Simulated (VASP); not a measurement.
Input of a VASP 6.6.1 run:

The input INCAR:

```
SYSTEM = LiNbO3
ALGO     = Normal         ! electronic algorithm
EDIFF    = 1E-6           ! SCF threshold, eV
ENCUT    = 520            ! plane-wave cutoff, eV
GGA      = CA             ! functional
ISIF     = 2              ! what is computed and relaxed
ISMEAR   = 0              ! smearing method
LASPH    = .TRUE.         ! aspherical terms in the spheres
LCHARG   = .FALSE.        ! write CHGCAR
LREAL    = .FALSE.        ! projectors in reciprocal space
LWAVE    = .FALSE.        ! write WAVECAR
NBANDS   = 45             ! bands
NELM     = 100            ! most SCF steps
PREC     = Accurate       ! precision mode
SIGMA    = 0.05           ! smearing width, eV
```

The input KPOINTS:

```
k-points
0
G
  6 6 6
  0 0 0
```

POSCAR

```
LiNbO3
1.0
    2.5035442616      1.4854305313      4.5812000327
   -2.6421380411      1.4854305313      4.6583852673
   -0.0692968897     -2.9708610626      4.6197926500
Li Nb O
2 2 6
Direct
    0.3567148649      0.3567148649      0.3567148649
    0.6432851351      0.6432851351      0.6432851351
    0.1441165908      0.1441165908      0.1441165908
    0.8558834092      0.8558834092      0.8558834092
    0.5602157378      0.9564037177      0.2200141155
    0.2200141155      0.5602157378      0.9564037177
    0.9564037177      0.2200141155      0.5602157378
    0.4397842622      0.0435962823      0.7799858845
    0.7799858845      0.4397842622      0.0435962823
    0.0435962823      0.7799858845      0.4397842622
```

Potentials or basis: VASP PAW LDA potentials, release 64 (Li_sv, Nb_sv, O).

Launch:

```sh
$ cat potpaw_LDA.64/Li_sv/POTCAR potpaw_LDA.64/Nb_sv/POTCAR potpaw_LDA.64/O/POTCAR > POTCAR
$ mpirun -np 1 vasp_std > vasp.out
```

Problem. Estimate the largest force.

Solution. 0.571 eV/Å.

Problem. What does it give for the band gap on the k mesh?

Solution. 3.84 eV (least direct gap 3.87 eV).

Forces on the atoms (eV/Å):
```
Li  -0.038 -0.008 -0.003
Li   0.038  0.008  0.003
Nb   0.384 -0.234  0.021
Nb  -0.384  0.234 -0.021
O    0.264  0.099  0.115
O    0.528 -0.063  0.208
O    0.160 -0.090 -0.196
O   -0.264 -0.099 -0.115
O   -0.528  0.063 -0.208
O   -0.160  0.090  0.196
```

Caveat: the cell differs from its parent crystal (strain -0.0300 x Voigt [0, 0, 0, 0, 1, 0]). A k mesh can miss the band edges.

Cost: the LDA single point behind this (10 atoms in its input) needed 9.1 min (wall time) on one MPI rank of Intel Xeon Platinum 8259CL (Skylake/Cascade Lake). The host was shared, so the time is rough.
